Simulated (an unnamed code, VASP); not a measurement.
**Cr in VASP and in the unnamed code**

File INCAR:

```
SYSTEM = Cr
PREC = Accurate ; ENCUT = 520
EDIFF = 1E-6 ; ISMEAR = -1
SIGMA = 0.3 ; LREAL = .False.
LASPH = .True. ; NELM = 80
ALGO = Normal ; ISIF = 2
LWAVE = .False. ; LCHARG = .False.
GGA = CA ; NBANDS = 12
```

KPOINTS

```
regular mesh
0
Gamma
  16 16 16
  0 0 0
```

POSCAR

```
Cr
1.0
   -1.3942485114      1.3942485114      1.3942485114
    1.3942485114     -1.3942485114      1.3942485114
    1.3942485114      1.3942485114     -1.3942485114
Cr
1
Direct
    0.0000000000      0.0000000000      0.0000000000
```

Input for the unnamed code:

```yaml
crystal:
  lattice:
    - [-1.3942485114, 1.3942485114, 1.3942485114]
    - [1.3942485114, -1.3942485114, 1.3942485114]
    - [1.3942485114, 1.3942485114, -1.3942485114]
  atoms:
    - { symbol: Cr, position: [0.0, 0.0, 0.0] }
hamiltonian:
  xc: lda
  pseudopotentials:
    kind: paw
    paw:
      Cr: "pseudopotentials/Cr.paw"
basis:
  ecutwfc: 420
  fft_grid_basis: typed
kpoints:
  mp_grid: { grid: [16, 16, 16], shift: [0, 0, 0] }
magnetization:
  spin_polarized: false
scf:
  occupations: { method: fermi_dirac, width: 0.3 }
  lower_state_search: "off"
output:
  stress: true
  write_density: true
  write_potential: true
  elf: true
  volumetric_format: npy
```

Alike in both runs: task single point; functional LDA; k mesh 16 × 16 × 16; occupations fermi-dirac, width 0.3 eV; no spin polarisation.

```csv
,VASP,unnamed code
version,VASP 6.6.1,unnamed code
potentials or method,"VASP PAW LDA potentials, release 64 (Cr_pv), cutoff 520 eV","plane waves (420 eV) with PAW, scalar-relativistic"
valence electrons in the cell,12,14
```

VASP gave:

- pressure (GPa): 2.4

Question: What did the unnamed code give for the same quantities?

Answer: Pressure (GPa): 2.2.

LDA's correlation is that of Perdew and Zunger in VASP and of Perdew and Wang (1992) in the unnamed code. VASP's potentials hold 12 valence electrons a cell and the unnamed code's 14, so a difference there can come from the potentials and not from the codes.

Time and hardware:

|  | VASP | unnamed code |
| --- | --- | --- |
| wall time | not given | 1 s |
| run on | 1 core | 2 threads |
| processor | Intel Xeon Platinum 8488C (Sapphire Rapids) | Arm Neoverse V1 |
| launch command | `mpirun -np 1 vasp_std > vasp.out` | `dft run input.yaml --threads 2 --pin off --max-ram 5120MiB --backend cpu --events-out ev --progress --plain --runs-dir out` |

Each run was timed once on a shared host, so it is rough. A run may also have computed things that aren't shown. The unnamed code was a development build. These times show the scale of the cost.
